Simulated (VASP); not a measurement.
# As2Se (P-4m2) in VASP: notebook, part 2 of 2

VASP 6.6.1. The steps go on from the part before.

## (3) Single point, PBE

This run uses another cell than the first one, of 26.55 Å³/atom.

The input, INCAR:

```
SYSTEM = As2Se
PREC = Accurate
ENCUT = 520
EDIFF = 1E-6
ISMEAR = 0
SIGMA = 0.1
LREAL = .FALSE.
LASPH = .TRUE.
NELM = 80
ALGO = Normal
ISIF = 2
LWAVE = .FALSE.
LCHARG = .FALSE.
GGA = PE
NBANDS = 15
```

The input, KPOINTS:

```
Automatic mesh
0
G
  4 4 4
  0 0 0
```

The input, POSCAR:

```
As2Se
1.0
    3.7731489500      0.0000000000      0.0000000000
    0.0000000000      3.7731489500      0.0000000000
    0.0000000000      0.0000000000      5.5947404900
As Se
2 1
Direct
    0.5000000000      0.0000000000      0.7777620000
    0.0000000000      0.5000000000      0.2222380000
    0.0000000000      0.0000000000      0.5000000000
```

Potentials or basis: VASP PAW PBE potentials, release 64 (As, Se).

On the command line:

```sh
cat potpaw_PBE.64/As/POTCAR potpaw_PBE.64/Se/POTCAR > POTCAR
mpirun -np 1 vasp_std > vasp.out
```

Run time: 19 s. Hardware: 1 thread of AMD EPYC 7R13 (Zen 3), shared host; peak memory 0.15 GiB.

The run converged. Its results:

* Free energy: -10.9046 eV
* Pressure: 3.2 GPa
* Largest force: 1.796 eV/Å
* Band gap on the k mesh: zero (bands 8 and 9 overlap by 1.09 eV)

Forces on the atoms (eV/Å):
```
As   0.000  0.000  1.796
As   0.000  0.000 -1.796
Se   0.000  0.000  0.000
```

Stress tensor (GPa, compression positive):
```
0.75 0.00 0.00
0.00 0.75 0.00
0.00 0.00 8.17
```

Levels at points of the mesh, in eV from the Fermi level:
```tsv
k point	band 4	band 5	band 6	band 7	band 8	band 9	band 10	band 11	band 12	band 13
(0.00, 0.00, 0.00)	-4.60	-4.60	-1.98	-1.13	0.66	0.66	0.81	2.52	2.52	4.62
(0.50, 0.00, 0.00)	-5.03	-4.56	-4.15	-2.63	0.19	0.73	2.44	2.90	3.88	6.75
(0.50, 0.50, 0.00)	-6.08	-3.96	-3.96	-3.05	-1.16	-0.43	1.14	1.14	4.48	6.10
(0.00, 0.00, 0.50)	-4.49	-4.49	-3.42	-0.59	-0.25	-0.25	0.59	3.86	3.86	5.32
(0.50, 0.00, 0.50)	-5.56	-4.11	-3.78	-0.90	-0.45	0.79	2.05	2.43	2.54	6.33
(0.50, 0.50, 0.50)	-6.52	-4.39	-4.39	-2.12	-2.03	1.31	2.73	3.02	3.02	6.18
```

Caveat: the k points lie up to 0.42 Å⁻¹ apart, too coarse for converged energies and pressures of a metal; forces of over 1 eV/Å act on the atoms, so gaps and moduli don't describe the material at rest.

## (4) Single point, PBE

The input, INCAR:

```
SYSTEM = As2Se
ALGO = Normal
EDIFF = 1E-7
ENCUT = 520
GGA = PE
ISIF = 2
ISMEAR = 0
LASPH = .True.
LCHARG = .False.
LREAL = .False.
LWAVE = .False.
NBANDS = 15
NELM = 60
PREC = Accurate
SIGMA = 0.1
```

The input, KPOINTS:

```
k-points
0
Gamma
  6 6 4
  0 0 0
```

The input, POSCAR:

```
As2Se
1.0
    3.6501400244      0.0000000000      0.0000000000
    0.0000000000      3.6501400244      0.0000000000
    0.0000000000      0.0000000000      5.1723631318
As Se
2 1
Direct
    0.5000000000      0.0000000000      0.8908609648
    0.0000000000      0.5000000000      0.1091390352
    0.0000000000      0.0000000000      0.5000000000
```

On the command line:

```sh
cat potpaw_PBE.64/As/POTCAR potpaw_PBE.64/Se/POTCAR > POTCAR
mpirun -np 1 vasp_std > vasp.out
```

It took 30 s on 1 thread of AMD EPYC 7R13 (Zen 3), shared host; peak memory 0.16 GiB.

Results (log left out):

| Property | Result |
| --- | --- |
| Free energy | -11.9440 eV |
| Pressure | 0.2 GPa |
| Largest force | 0.026 eV/Å |
| Band gap on the k mesh | zero (bands 8 and 9 overlap by 1.30 eV) |

Forces on the atoms (eV/Å):
```
As   0.000  0.000 -0.026
As   0.000  0.000  0.026
Se   0.000  0.000  0.000
```

Stress tensor (GPa, compression positive):
```
0.23 0.00 0.00
0.00 0.23 0.00
0.00 0.00 0.04
```

Levels at points of the mesh, in eV from the Fermi level:
| k point | band 5 | band 6 | band 7 | band 8 | band 9 | band 10 | band 11 | band 12 |
| --- | --- | --- | --- | --- | --- | --- | --- | --- |
| (0.00, 0.00, 0.00) | -3.37 | -3.25 | 0.16 | 0.16 | 0.16 | 2.58 | 2.95 | 2.95 |
| (0.50, 0.00, 0.00) | -4.29 | -2.80 | -2.15 | 0.11 | 1.12 | 1.64 | 2.46 | 2.82 |
| (0.50, 0.50, 0.00) | -4.68 | -4.04 | -3.44 | -3.44 | -0.53 | -0.53 | 1.60 | 4.61 |
| (0.00, 0.00, 0.50) | -2.53 | -2.53 | -1.75 | -1.75 | -0.62 | 0.88 | 4.62 | 4.62 |
| (0.50, 0.00, 0.50) | -2.59 | -1.88 | -1.75 | 0.18 | 0.30 | 0.58 | 2.41 | 3.81 |
| (0.50, 0.50, 0.50) | -5.19 | -4.69 | -4.69 | 0.28 | 0.52 | 2.27 | 2.27 | 2.85 |

## (5) Relaxation of cell and atoms, PBE

This run uses another cell than the first one, of 26.55 Å³/atom.

The input, INCAR:

```
SYSTEM = As2Se
PREC     = Accurate       ! precision mode
ENCUT    = 600            ! plane-wave cutoff, eV
EDIFF    = 1E-7           ! SCF threshold, eV
ISMEAR   = 0              ! smearing method
SIGMA    = 0.1            ! smearing width, eV
LREAL    = .FALSE.        ! projectors in reciprocal space
LASPH    = .TRUE.         ! aspherical terms in the spheres
NELM     = 100            ! most SCF steps
ALGO     = Normal         ! electronic algorithm
ISIF     = 3              ! what is computed and relaxed
LWAVE    = .FALSE.        ! write WAVECAR
LCHARG   = .FALSE.        ! write CHGCAR
GGA      = PE             ! functional
IBRION   = 2              ! ionic algorithm
NSW      = 90             ! ionic steps
EDIFFG   = -0.04          ! ionic threshold
```

The input, KPOINTS:

```
regular mesh
0
G
  4 4 4
  0 0 0
```

The input, POSCAR:

```
As2Se
1.0
    3.7731489500      0.0000000000      0.0000000000
    0.0000000000      3.7731489500      0.0000000000
    0.0000000000      0.0000000000      5.5947404900
As Se
2 1
Direct
    0.5000000000      0.0000000000      0.7777620000
    0.0000000000      0.5000000000      0.2222380000
    0.0000000000      0.0000000000      0.5000000000
```

On the command line:

```sh
cat potpaw_PBE.64/As/POTCAR potpaw_PBE.64/Se/POTCAR > POTCAR
mpirun -np 1 vasp_std > vasp.out
```

Wall time 4.1 min (1 thread of AMD EPYC 7R13 (Zen 3), shared host); peak memory 0.19 GiB.

Results (log left out):

- Free energy: -11.8323 eV
- Relaxed volume: 22.71 Å³/atom
- Relaxed cell: a = 3.442 Å, b = 3.442 Å, c = 5.752 Å, α = 90.00°, β = 90.00°, γ = 90.00°
- Space group after relaxing (to 0.1 Å): P-4m2 (No. 115)
- Energy gained by relaxing: 309.2 meV/atom
- Ionic steps: 20
- Pressure after relaxing: 0.1 GPa
- Largest force after relaxing: 0.039 eV/Å
- Band gap on the k mesh: zero (bands 8 and 9 overlap by 2.33 eV)

Forces in eV/Å, atoms in the order of the input:
```
As   0.000  0.000 -0.039
As   0.000  0.000  0.039
Se   0.000  0.000  0.000
```

Stress tensor (GPa, compression positive):
```
 0.20  0.00  0.00
 0.00  0.20  0.00
 0.00  0.00 -0.10
```

Step by step:
| step | energy change (eV) | largest force (eV/Å) | pressure (GPa) | volume (Å³) |
| --- | --- | --- | --- | --- |
| 1 | 0.0000 | 1.7954 | 3.22 | 79.65 |
| 2 | -0.3198 | 0.6102 | -3.69 | 85.86 |
| 3 | -0.3212 | 0.5477 | -3.99 | 86.21 |
| 4 | -0.6074 | 0.3915 | -4.37 | 80.52 |
| 5 | -0.5370 | 0.4988 | 1.10 | 63.84 |
| 6 | -0.5936 | 0.0185 | -0.27 | 66.00 |
| 7 | -0.7911 | 0.0115 | -3.33 | 73.19 |
| 8 | -0.8362 | 0.4496 | 4.25 | 64.90 |
| 9 | -0.8692 | 0.2425 | 0.75 | 67.93 |
| 10 | -0.8918 | 0.2516 | 0.42 | 68.52 |
| 11 | -0.8958 | 0.2632 | 0.27 | 68.89 |
| 12 | -0.9048 | 0.1721 | -0.61 | 69.62 |
| 13 | -0.9061 | 0.1066 | -1.24 | 70.13 |
| 14 | -0.9103 | 0.0887 | -1.23 | 69.94 |
| 15 | -0.9197 | 0.0253 | -1.11 | 69.38 |
| 16 | -0.9123 | 0.2339 | -0.75 | 68.26 |
| 17 | -0.9209 | 0.1223 | -0.92 | 68.98 |
| 18 | -0.9269 | 0.0636 | 0.00 | 68.14 |
| 19 | -0.9271 | 0.0489 | 0.19 | 67.97 |
| 20 | -0.9276 | 0.0394 | 0.10 | 68.13 |

Final structure:
```yaml
crystal:
  lattice:
    - [3.44171, 0.00000, 0.00000]
    - [0.00000, 3.44171, 0.00000]
    - [0.00000, 0.00000, 5.75155]
  atoms:
    - { symbol: As, position: [0.50000, 0.00000, 0.84660] }
    - { symbol: As, position: [0.00000, 0.50000, 0.15340] }
    - { symbol: Se, position: [0.00000, 0.00000, 0.50000] }
```

Levels at points of the mesh, in eV from the Fermi level:
| k point | band 4 | band 5 | band 6 | band 7 | band 8 | band 9 | band 10 | band 11 | band 12 |
| --- | --- | --- | --- | --- | --- | --- | --- | --- | --- |
| (0.00, 0.00, 0.00) | -2.23 | -2.23 | -1.84 | -0.29 | 1.28 | 1.28 | 2.53 | 2.53 | 3.52 |
| (0.50, 0.00, 0.00) | -5.89 | -4.67 | -3.58 | -1.27 | 1.61 | 1.80 | 2.65 | 2.87 | 3.72 |
| (0.50, 0.50, 0.00) | -4.57 | -4.21 | -3.74 | -3.74 | -3.61 | 0.01 | 0.06 | 0.06 | 4.09 |
| (0.00, 0.00, 0.50) | -4.54 | -1.71 | -1.71 | -0.46 | -0.46 | 1.52 | 1.79 | 4.50 | 4.50 |
| (0.50, 0.00, 0.50) | -6.09 | -3.10 | -2.30 | -1.15 | -0.39 | 1.32 | 1.65 | 2.19 | 4.46 |
| (0.50, 0.50, 0.50) | -6.03 | -4.35 | -4.35 | -4.03 | -0.84 | 0.48 | 1.03 | 1.98 | 1.98 |

Caveat: the k points lie up to 0.46 Å⁻¹ apart in the final cell, too coarse for converged energies and pressures of a metal.

## (6) Summary

```tsv
task	cell	k mesh	cutoff (eV)	gap on the mesh (eV)	pressure (GPa)	largest force (eV/Å)
single point	a = 3.642, b = 3.642, c = 5.200 Å, 3 atoms, atomic positions A	4 × 4 × 4	520	none	0.1	0.01
single point	a = 3.773, b = 3.773, c = 5.595 Å, 3 atoms, atomic positions B	4 × 4 × 4	520	none	3.2	1.80
single point	a = 3.650, b = 3.650, c = 5.172 Å, 3 atoms, atomic positions C	6 × 6 × 4	520	none	0.2	0.03
relaxation of cell and atoms	relaxed from a = 3.773, b = 3.773, c = 5.595 Å, 3 atoms, atomic positions B	4 × 4 × 4	600	none	0.1	0.04
```

Alike in all rows: level PBE; potentials or basis VASP PAW PBE potentials, release 64 (As, Se); no spin polarisation; smearing gaussian 0.1 eV.

Caveats: some runs use coarse meshes; forces of over 1 eV/Å act on the atoms, so gaps and moduli don't describe the material at rest (at least some runs).

Absolute energies hang on the potentials; compare differences alone.
